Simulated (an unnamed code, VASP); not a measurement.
## Zr2O in VASP and in the unnamed code

The input INCAR:

```
SYSTEM = Zr2O
  PREC = Accurate
  ENCUT = 600
  EDIFF = 1E-6
  ISMEAR = 0
  SIGMA = 0.1
  LREAL = .False.
  LASPH = .True.
  NELM = 100
  ALGO = Normal
  ISIF = 3
  LWAVE = .False.
  LCHARG = .False.
  GGA = PS
  IBRION = 2
  NSW = 80
  EDIFFG = -0.05
```

File KPOINTS:

```
Automatic mesh
0
Gamma
  4 4 4
  0 0 0
```

POSCAR

```
Zr2O
1.0
    5.9491805894      0.0000000000      0.0000000000
    0.0000000000      5.9491805894      0.0000000000
    0.0000000000      0.0000000000      5.9491805894
Zr O
4 2
Direct
    0.2500000000      0.2500000000      0.2500000000
    0.7500000000      0.7500000000      0.2500000000
    0.2500000000      0.7500000000      0.7500000000
    0.7500000000      0.2500000000      0.7500000000
    0.0000000000      0.0000000000      0.0000000000
    0.5000000000      0.5000000000      0.5000000000
```

Input for the unnamed code:

```yaml
crystal:
  lattice:
    - [5.9491805894, 0.0, 0.0]
    - [0.0, 5.9491805894, 0.0]
    - [0.0, 0.0, 5.9491805894]
  atoms:
    - { symbol: Zr, position: [0.25, 0.25, 0.25] }
    - { symbol: Zr, position: [0.75, 0.75, 0.25] }
    - { symbol: Zr, position: [0.25, 0.75, 0.75] }
    - { symbol: Zr, position: [0.75, 0.25, 0.75] }
    - { symbol: O, position: [0.0, 0.0, 0.0] }
    - { symbol: O, position: [0.5, 0.5, 0.5] }
basis:
  ecutwfc: 420
kpoints:
  mp_grid: { grid: [4, 4, 4] }
hamiltonian:
  xc: pbesol
scf:
  occupations: { method: gaussian, width: 0.1 }
output:
  forces: true
  stress: true
  eigenvalues: true
relax:
  adjacent_minimum: "off"
  f_tol: 0.05
  max_steps: 60
  cell: { stress_tol: 0.5 }
```

Alike in both runs: task relaxation of cell and atoms; functional PBEsol; k mesh 4 × 4 × 4; occupations gaussian, width 0.1 eV; no spin polarisation.

```csv
,VASP,unnamed code
version,VASP 6.6.1,unnamed code
potentials or method,"VASP PAW PBE potentials, release 64 (Zr_sv, O), cutoff 600 eV","scalar-relativistic, plane waves, PAW"
valence electrons in the cell,60,60
```

The unnamed code gave:

- gap on the k mesh at the Fermi level, each at its own relaxed structure (eV): none
- relaxed volume (Å³/atom): 18.44
- relaxed cell length with the largest relative difference (Å): 4.801

**Question.** Which values does VASP return?

**Answer.** gap on the k mesh at the Fermi level, each at its own relaxed structure (eV): none; relaxed volume (Å³/atom): 18.44; relaxed cell length with the largest relative difference (Å): 4.800.

VASP's potentials were made for PBE, not for PBEsol. A gap of «none» marks a metal or a gap that the smearing closes.

Noted on VASP's run: the volume moved by over 15 %.

Run times:

|  | VASP | unnamed code |
| --- | --- | --- |
| wall time | not given | 34 s |
| run on | 1 core | 1 thread |
| processor | Intel Xeon 6975P-C (Granite Rapids) | Arm Neoverse V1 |
| launch command | `mpirun -np 1 vasp_std > vasp.out` | `dft run input.yaml --threads 1 --pin off --max-ram 2560MiB --backend cpu --events-out ev --progress --plain --runs-dir out` |

Each run was timed once on a host shared with other jobs, which can slow it. The unnamed code's time covers its whole relaxation, of 7 steps. The unnamed code was a development build.
